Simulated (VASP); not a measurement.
# BeZn3Se4 (I-43m) in VASP: single point with PBE

Aim: the single point of BeZn3Se4 with PBE.

Program: VASP 6.6.1. These are calculated values, not measurements. Logs are shortened: lines on timing, memory, paths and dates and some standing lists are left out, and cuts for length are marked.

**1. The cell of the first run**

It takes space group I-43m (No. 217, cubic). Conventional cell: a = 6.677 Å, b = 6.677 Å, c = 6.677 Å, α = 90.00°, β = 90.00°, γ = 90.00°. Be (site symmetry -43m) has 4 Se at 2.21 Å within 2.9 Å. Within 3.6 Å of Zn (site symmetry -42m) lie 8 Se at 2.74 to 3.19 Å and 2 Be at 3.34 Å and 4 Zn at 3.34 Å. Se (site symmetry 3m) has 1 Be at 2.21 Å and 3 Zn at 2.74 Å within 2.9 Å.

The cell was generated, and may not be a known phase.

**2. Single point, PBE**

File INCAR:

```
SYSTEM = BeZn3Se4
PREC = Accurate
ENCUT = 600
EDIFF = 1E-6
ISMEAR = 0
SIGMA = 0.15
LREAL = .FALSE.
LASPH = .TRUE.
NELM = 120
ALGO = Normal
ISIF = 2
LWAVE = .FALSE.
LCHARG = .TRUE.
GGA = PE
LELF = .TRUE.
LVHAR = .TRUE.
NBANDS = 41
GGA_COMPAT = .FALSE.
```

File KPOINTS:

```
regular mesh
0
G
  3 3 3
  0 0 0
```

File POSCAR:

```
BeZn3Se4
1.0
   -3.3382710365      3.3382710365      3.3382710365
    3.3382710365     -3.3382710365      3.3382710365
    3.3382710365      3.3382710365     -3.3382710365
Be Zn Se
1 3 4
Direct
    0.0000000000      0.0000000000      0.0000000000
    0.5000000000      0.5000000000      0.0000000000
    0.5000000000      0.0000000000      0.5000000000
    0.0000000000      0.5000000000      0.5000000000
    0.6183184760      0.6183184760      0.6183184760
    0.3816815240      0.0000000000      0.0000000000
    0.0000000000      0.3816815240      0.0000000000
    0.0000000000      0.0000000000      0.3816815240
```

Potentials or basis: VASP PAW PBE potentials, release 64 (Be, Zn, Se).

Command:

```sh
cat potpaw_PBE.64/Be/POTCAR potpaw_PBE.64/Zn/POTCAR potpaw_PBE.64/Se/POTCAR > POTCAR
mpirun -np 1 vasp_std > vasp.out
```

OUTCAR:

```text
SYSTEM = BeZn3Se4
   PREC = Accurate
   ENCUT = 600
   EDIFF = 1E-6
   ISMEAR = 0
   LREAL = .FALSE.
   LASPH = .TRUE.
   NELM = 120
   ISIF = 2
   GGA = PE

 ion  position               nearest neighbor table
   1  0.000  0.000  0.000-   5 2.21   6 2.21   7 2.21   8 2.21
   2  0.500  0.500  0.000-   5 2.74   8 2.74   6 2.74   7 2.74
   3  0.500  0.000  0.500-   5 2.74   7 2.74   6 2.74   8 2.74
   4  0.000  0.500  0.500-   5 2.74   6 2.74   7 2.74   8 2.74
   5  0.618  0.618  0.618-   1 2.21   2 2.74   3 2.74   4 2.74
   6  0.382  0.000  0.000-   1 2.21   2 2.74   3 2.74   4 2.74
   7  0.000  0.382  0.000-   1 2.21   2 2.74   4 2.74   3 2.74
   8  0.000  0.000  0.382-   1 2.21   3 2.74   4 2.74   2 2.74

  LATTYP: Found a body centered cubic cell.
 ALAT       =     6.6765420730

  Lattice vectors:

 A1 = (  -3.3382710365,   3.3382710365,   3.3382710365)
 A2 = (   3.3382710365,  -3.3382710365,   3.3382710365)
 A3 = (   3.3382710365,   3.3382710365,  -3.3382710365)

Analysis of symmetry for initial positions (statically):
=====================================================================
 Subroutine PRICEL returns:
 Original cell was already a primitive cell.

 Routine SETGRP: Setting up the symmetry group for a
 body centered cubic supercell.

 Subroutine GETGRP returns: Found 24 space group operations
 (whereof 24 operations were pure point group operations)
 out of a pool of 48 trial point group operations.

The static configuration has the point symmetry T_d .

Analysis of symmetry for dynamics (positions and initial velocities):
=====================================================================
 Subroutine PRICEL returns:
 Original cell was already a primitive cell.

 Routine SETGRP: Setting up the symmetry group for a
 body centered cubic supercell.

 Subroutine GETGRP returns: Found 24 space group operations
 (whereof 24 operations were pure point group operations)
 out of a pool of 48 trial point group operations.

The dynamic configuration has the point symmetry T_d .

 Subroutine INISYM returns: Found 24 space group operations
 (whereof 24 operations are pure point group operations),
 and found     1 'primitive' translations

----------------------------------------------------------------------------------------

                                     Primitive cell

  volume of cell :     148.8075

  direct lattice vectors                    reciprocal lattice vectors
    -3.338271037  3.338271037  3.338271037     0.000000000  0.149778132  0.149778132
     3.338271037 -3.338271037  3.338271037     0.149778132  0.000000000  0.149778132
     3.338271037  3.338271037 -3.338271037     0.149778132  0.149778132  0.000000000

  length of vectors
     5.782055045  5.782055045  5.782055045     0.211818266  0.211818266  0.211818266

  position of ions in fractional coordinates (direct lattice)
     0.000000000  0.000000000  0.000000000
     0.500000000  0.500000000  0.000000000
     0.500000000  0.000000000  0.500000000
     0.000000000  0.500000000  0.500000000
     0.618318476  0.618318476  0.618318476
     0.381681524  0.000000000  0.000000000
     0.000000000  0.381681524  0.000000000
     0.000000000  0.000000000  0.381681524

  ion indices of the primitive-cell ions
   primitive index   ion index
                 1           1
                 2           2
                 3           3
                 4           4
                 5           5
                 6           6
                 7           7
                 8           8

----------------------------------------------------------------------------------------

 KPOINTS: regular mesh

Automatic generation of k-mesh.
 Grid dimensions read from file:
 generate k-points for:    3    3    3

 Generating k-lattice:

  Cartesian coordinates                     Fractional coordinates (reciprocal lattice)
     0.000000000  0.049926044  0.049926044     0.333333333  0.000000000  0.000000000
     0.049926044  0.000000000  0.049926044     0.000000000  0.333333333  0.000000000
     0.049926044  0.049926044  0.000000000     0.000000000  0.000000000  0.333333333

  Length of vectors
     0.070606089  0.070606089  0.070606089

  Shift w.r.t. Gamma in fractional coordinates (k-lattice)
     0.000000000  0.000000000  0.000000000

 Subroutine IBZKPT returns following result:
 ===========================================

 Found      4 irreducible k-points:

 Following reciprocal coordinates:
            Coordinates               Weight
  0.000000  0.000000  0.000000      1.000000
  0.333333  0.000000  0.000000     12.000000
  0.333333  0.333333  0.000000      8.000000
 -0.333333  0.333333  0.333333      6.000000
   k-points           NKPTS =      4   k-points in BZ     NKDIM =      4   number of bands    NBANDS=     41
   number of dos      NEDOS =    301   number of ions     NIONS =      8
   total plane-waves  NPLWV = 110592
   dimension x,y,z NGX =    48 NGY =   48 NGZ =   48
   dimension x,y,z NGXF=    96 NGYF=   96 NGZF=   96
   ions per type =               1   3   4
   NGX,Y,Z   is equivalent  to a cutoff of  13.80, 13.80, 13.80 a.u.
   NGXF,Y,Z  is equivalent  to a cutoff of  27.60, 27.60, 27.60 a.u.
 SYSTEM =  BeZn3Se4
   PREC   = accura    normal or accurate (medium, high low for compatibility)
   ISTART =      0    job   : 0-new  1-cont  2-samecut
   ICHARG =      2    charge: 1-file 2-atom 10-const
   ISPIN  =      1    spin polarized calculation?
   LNONCOLLINEAR =      F non collinear calculations
   LSORBIT =      F    spin-orbit coupling
   LASPH  =      T    aspherical Exc in radial PAW
   ENCUT  =  600.0 eV  44.10 Ry    6.64 a.u.  11.55 11.55 11.55*2*pi/ulx,y,z
   NELM   =    120;   NELMIN=  2; NELMDL= -5     # of ELM steps
   EDIFF  = 0.1E-05   stopping-criterion for ELM
   LREAL  =      F    real-space projection
   EDIFFG = 0.1E-04   stopping-criterion for IOM
   NSW    =      0    number of steps for IOM
   IBRION =     -1    ionic relax: 0-MD 1-quasi-New 2-CG
   NFREE  =      0    steps in history (QN), initial steepest desc. (CG)
   ISIF   =      2    stress and relaxation
   ISYM   =      2    0-nonsym 1-usesym 2-fastsym
   POTIM  = 0.5000    time-step for ionic-motion
   TEBEG  =    0.0;   TEEND  =   0.0 temperature during run
   PSTRESS=    0.0 pullay stress
   NELECT =      62.0000    total number of electrons
   NUPDOWN=      -1.0000    fix difference up-down
   EMIN   =  10.00;   EMAX   =-10.00  energy-range for DOS
   EFERMI =   0.00;   METHOD = LEGACY
   ISMEAR =     0;   SIGMA  =   0.15  broadening in eV -4-tet -1-fermi 0-gaus
   EFERMI_NEDOS =   21; number of points for ismear=-14 and -15
   IALGO  =     38    algorithm
   IMIX   =      4    mixing-type and parameters
     AMIX     =   0.40;   BMIX     =  1.00
     AMIX_MAG =   1.60;   BMIX_MAG =  1.00
  volume/ion in A,a.u.               =      18.60       125.53
  Fermi-wavevector in a.u.,A,eV,Ry     =   1.222730  2.310624 20.341635  1.495068
  Thomas-Fermi vector in A             =   2.357866
   LORBIT       =      0    0 simple, 1 ext, 2 COOP (PROOUT), +10 PAW based schemes
   GGA     = PE    functional components
   LHFCALC =     F    Hartree Fock is set to
   AEXX    =    0.0000 exact exchange contribution
   IVDW    =     0    specifies the selected vdW correction
   LEPSILON=     F    determine dielectric tensor
   LRPA    =     F    only Hartree local field effects (RPA)
 non-spin polarized calculation
 Gauss-broadening in eV      SIGMA  =   0.15
  energy-cutoff  :      600.00
  volume of cell :      148.81
 maximum number of plane-waves:      4987
 NGX is ok and might be reduce to    48
   NGX = 23   NGY = 23   NGZ = 23

 number of electron      62.0000037 magnetization

 Free energy of the ion-electron system (eV)
  ---------------------------------------------------
  ext. energy  EPLUGINS =         0.00000000
  ---------------------------------------------------
  free energy    TOTEN  =       -23.03137248 eV

  energy without entropy =      -23.01959437  energy(sigma->0) =      -23.02548343

 E-fermi :   3.5066     XC(G=0): -10.3284

 val. band max:        3.4039728691   @ k =  -0.3333   0.3333   0.3333
 cond. band min:       4.2710546130   @ k =  -0.3333   0.3333   0.3333
 fundamental gap:      0.8670817438
 Fermi energy:         3.5065834728

 k-point     1 :       0.0000    0.0000    0.0000
  band No.  band energies     occupation
      1     -10.5117      2.00000
      2      -8.5897      2.00000
      3      -8.5897      2.00000
      4      -8.5897      2.00000
      5      -3.4410      2.00000
      6      -3.4410      2.00000
[... 33 lines left out ...]
     40      10.4444      0.00000
     41      10.4444      0.00000

 k-point     2 :       0.3333    0.0000    0.0000
  band No.  band energies     occupation
      1     -10.0713      2.00000
      2      -9.0361      2.00000
      3      -8.7522      2.00000
      4      -8.6263      2.00000
      5      -3.4847      2.00000
      6      -3.4506      2.00000
[... 33 lines left out ...]
     40      10.4578      0.00000
     41      10.7810      0.00000

 k-point     3 :       0.3333    0.3333    0.0000
  band No.  band energies     occupation
      1      -9.5689      2.00000
      2      -9.1930      2.00000
      3      -9.1930      2.00000
      4      -8.6607      2.00000
      5      -3.4537      2.00000
      6      -3.4537      2.00000
[... 33 lines left out ...]
     40       9.5717      0.00000
     41       9.5717      0.00000

 k-point     4 :      -0.3333    0.3333    0.3333
  band No.  band energies     occupation
      1      -9.6975      2.00000
      2      -9.0629      2.00000
      3      -9.0629      2.00000
      4      -8.6570      2.00000
      5      -3.6274      2.00000
      6      -3.4854      2.00000
[... 33 lines left out ...]
     40       9.5077      0.00000
     41      10.0118      0.00000

------------------------ aborting loop because EDIFF is reached ----------------------------------------

  FORCE on cell =-STRESS in cart. coord.  units (eV):
  Direction    XX          YY          ZZ          XY          YZ          ZX
  --------------------------------------------------------------------------------------
  -------------------------------------------------------------------------------------
  Total       -0.0700067     -0.0700067     -0.0700067      0.0000000      0.0000000      0.0000000
  in kB       -0.7537467     -0.7537467     -0.7537467      0.0000000      0.0000000      0.0000000
  external PRESSURE =      -0.7537467 kB  Pullay stress =       0.0000000 kB

 VOLUME and BASIS-vectors are now :
 -----------------------------------------------------------------------------
  energy-cutoff  :      600.00
  volume of cell :      148.81
      direct lattice vectors                 reciprocal lattice vectors
    -3.338271037  3.338271037  3.338271037     0.000000000  0.149778132  0.149778132
     3.338271037 -3.338271037  3.338271037     0.149778132  0.000000000  0.149778132
     3.338271037  3.338271037 -3.338271037     0.149778132  0.149778132  0.000000000

 POSITION                                       TOTAL-FORCE (eV/Angst)
 -----------------------------------------------------------------------------------
      0.00000      0.00000      0.00000         0.000000      0.000000      0.000000
      0.00000      0.00000      3.33827         0.000000     -0.000000      0.000000
      0.00000      3.33827      0.00000         0.000000     -0.000000      0.000000
      3.33827      0.00000      0.00000         0.000000     -0.000000      0.000000
      2.06411      2.06411      2.06411        -0.021094     -0.021094     -0.021094
     -1.27416      1.27416      1.27416        -0.021094      0.021094      0.021094
      1.27416     -1.27416      1.27416         0.021094     -0.021094      0.021094
      1.27416      1.27416     -1.27416         0.021094      0.021094     -0.021094
 -----------------------------------------------------------------------------------
    total drift:                               -0.000003     -0.000003     -0.000003

  FREE ENERGIE OF THE ION-ELECTRON SYSTEM (eV)
  ---------------------------------------------------
  free  energy   TOTEN  =       -23.0313724805 eV

  energy  without entropy=      -23.0195943699  energy(sigma->0) =      -23.02548343
```

Wall time 63 s (1 thread of Intel Xeon (Emerald Rapids), shared host); peak memory 0.32 GiB.

Results:

```yaml
Free_energy: -23.0314 eV
Pressure: -0.1 GPa
Largest_force: 0.037 eV/Å
Band_gap_on_the_k_mesh: zero (bands 31 and 32 overlap by 0.43 eV)
```

Forces in eV/Å, atoms in the order of the input:
```
Be   0.000  0.000  0.000
Zn   0.000  0.000  0.000
Zn   0.000  0.000  0.000
Zn   0.000  0.000  0.000
Se  -0.021 -0.021 -0.021
Se  -0.021  0.021  0.021
Se   0.021 -0.021  0.021
Se   0.021  0.021 -0.021
```

Levels at points of the mesh, in eV from the Fermi level:
| k point | band 27 | band 28 | band 29 | band 30 | band 31 | band 32 | band 33 | band 34 | band 35 | band 36 |
| --- | --- | --- | --- | --- | --- | --- | --- | --- | --- | --- |
| (0.00, 0.00, 0.00) | -2.90 | -2.90 | -0.66 | -0.53 | -0.53 | -0.53 | 1.59 | 1.59 | 6.66 | 6.78 |

Caveat: the k points lie up to 0.44 Å⁻¹ apart; semilocal functionals underestimate gaps, and a narrow one can read as zero.

The gap in the log of VASP goes by the Fermi energy; the results here count the filled bands.